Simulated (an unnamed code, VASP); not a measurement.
One calculation of B, two programs

File INCAR:

```
PREC     = Accurate       # precision mode
ENCUT    = 500            # plane-wave cutoff, eV
EDIFF    = 1E-7           # SCF threshold, eV
ISMEAR   = 0              # smearing method
SIGMA    = 0.1            # smearing width, eV
LREAL    = F              # projectors in reciprocal space
LASPH    = T              # aspherical terms in the spheres
NELM     = 120            # most SCF steps
ALGO     = Normal         # electronic algorithm
ISIF     = 3              # what is computed and relaxed
LWAVE    = F              # write WAVECAR
LCHARG   = F              # write CHGCAR
GGA      = PE             # functional
IBRION   = 2              # ionic algorithm
NSW      = 100            # ionic steps
EDIFFG   = -0.01          # ionic threshold
GGA_COMPAT= F            
NELMIN   = 4
```

The input KPOINTS:

```
Automatic mesh
0
Gamma
  16 16 8
```

File POSCAR:

```
B
1.0
    2.5837567958     -1.4424371132      0.0000000000
    2.5837567958      1.4424371132      0.0000000000
   -1.7335510171      0.0000000000      5.6919341740
B
6
Direct
    0.8396827566      0.8396827566      0.0038312049
    0.1901513982      0.1901513982      0.5701826704
    0.9040345667      0.9040345667      0.7213027235
    0.0959654333      0.0959654333      0.2786972765
    0.8098486018      0.8098486018      0.4298173296
    0.1603172434      0.1603172434      0.9961687951
```

Input for the unnamed code:

```yaml
crystal:
  lattice:
    - [2.5837567958, -1.4424371132, 0.0]
    - [2.5837567958, 1.4424371132, 0.0]
    - [-1.7335510171, 0.0, 5.691934174]
  atoms:
    - { symbol: B, position: [0.8396827566, 0.8396827566, 0.0038312049] }
    - { symbol: B, position: [0.1901513982, 0.1901513982, 0.5701826704] }
    - { symbol: B, position: [0.9040345667, 0.9040345667, 0.7213027235] }
    - { symbol: B, position: [0.0959654333, 0.0959654333, 0.2786972765] }
    - { symbol: B, position: [0.8098486018, 0.8098486018, 0.4298173296] }
    - { symbol: B, position: [0.1603172434, 0.1603172434, 0.9961687951] }
basis:
  ecutwfc: 420
kpoints:
  mp_grid: { grid: [16, 16, 8] }
hamiltonian:
  xc: pbe
scf:
  occupations: { method: gaussian, width: 0.1 }
output:
  forces: true
  stress: true
  eigenvalues: true
relax:
  adjacent_minimum: "off"
  f_tol: 0.01
  max_steps: 80
  cell: { stress_tol: 0.05 }
```

Change from the starting cell: the structure that the rattled cell fell into.

Alike in both runs: task relaxation of cell and atoms; functional PBE; k mesh 16 × 16 × 8; occupations gaussian, width 0.1 eV; no spin polarisation.

|  | VASP | unnamed code |
| --- | --- | --- |
| version | VASP 6.6.1 | unnamed code |
| potentials or method | VASP PAW PBE potentials, release 64 (B) | scalar-relativistic, plane waves, PAW |
| plane-wave cutoff (eV) | 500 | 420 |
| valence electrons in the cell | 18 | 18 |

```csv
,VASP,unnamed code,unnamed code less VASP
"gap on the k mesh at the Fermi level, each at its own relaxed structure (eV)",none,none,-
relaxed volume (Å³/atom),7.07,7.07,-0.001
relaxed length of the cell vector where the two differ most in proportion (Å),5.944,5.944,-0.0003
```

A gap of «none» marks a metal or a gap that the smearing closes.

Time and hardware:

|  | unnamed code | VASP |
| --- | --- | --- |
| wall time | 278 s | not given |
| run on | 1 thread | 1 core |
| processor | Arm Neoverse N1 | Intel Xeon 6975P-C (Granite Rapids) |
| launch command | `dft run input.yaml --threads 1 --pin off --max-ram 2560MiB --backend cpu --events-out ev --progress --plain --runs-dir out` | `mpirun -np 1 vasp_std > vasp.out` |

Each run was timed once on a shared host, so it is rough. The unnamed code's time covers its whole relaxation, of 7 steps. The unnamed code was a development build. These times show the scale of the cost.
